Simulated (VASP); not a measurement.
A run of VASP 6.6.1 is set up as follows.

INCAR

```
SYSTEM = SiC
PREC     = Accurate       ! precision mode
ENCUT    = 600            ! plane-wave cutoff, eV
EDIFF    = 1E-6           ! SCF threshold, eV
ISMEAR   = 0              ! smearing method
SIGMA    = 0.02           ! smearing width, eV
LREAL    = .FALSE.        ! projectors in reciprocal space
LASPH    = .TRUE.         ! aspherical terms in the spheres
NELM     = 120            ! most SCF steps
ALGO     = Normal         ! electronic algorithm
ISIF     = 2              ! what is computed and relaxed
LWAVE    = .FALSE.        ! write WAVECAR
LCHARG   = .FALSE.        ! write CHGCAR
GGA      = PE             ! functional
NBANDS   = 11             ! bands
GGA_COMPAT= .FALSE.
```

Contents of KPOINTS:

```
regular mesh
0
G
  10 10 10
  0 0 0
```

Contents of POSCAR:

```
SiC
1.0
    0.0000000000      2.2327931187      2.2327931187
    2.2327931187      0.0000000000      2.2327931187
    2.2327931187      2.2327931187      0.0000000000
Si C
1 1
Direct
    0.0000000000      0.0000000000      0.0000000000
    0.2500000000      0.2500000000      0.2500000000
```

Potentials or basis: VASP PAW PBE potentials, release 64 (Si, C).

Launch:

```bash
$ cat potpaw_PBE.64/Si/POTCAR potpaw_PBE.64/C/POTCAR > POTCAR
$ mpirun -np 1 vasp_std > vasp.out
```

Q: Estimate the band gap on the k mesh.

A: 1.42 eV (least direct gap 4.46 eV).

Q: Predict the pressure.

A: -11.2 GPa.

Caveat: the cell stands under tension. Expect the measured gap to be larger: semilocal functionals such as PBE lack the derivative discontinuity.

Time and hardware: the PBE single point behind this (2 atoms in its input) took 8.6 s of wall time on one MPI rank of Intel Xeon 8481C. The host was shared, so the time is rough.
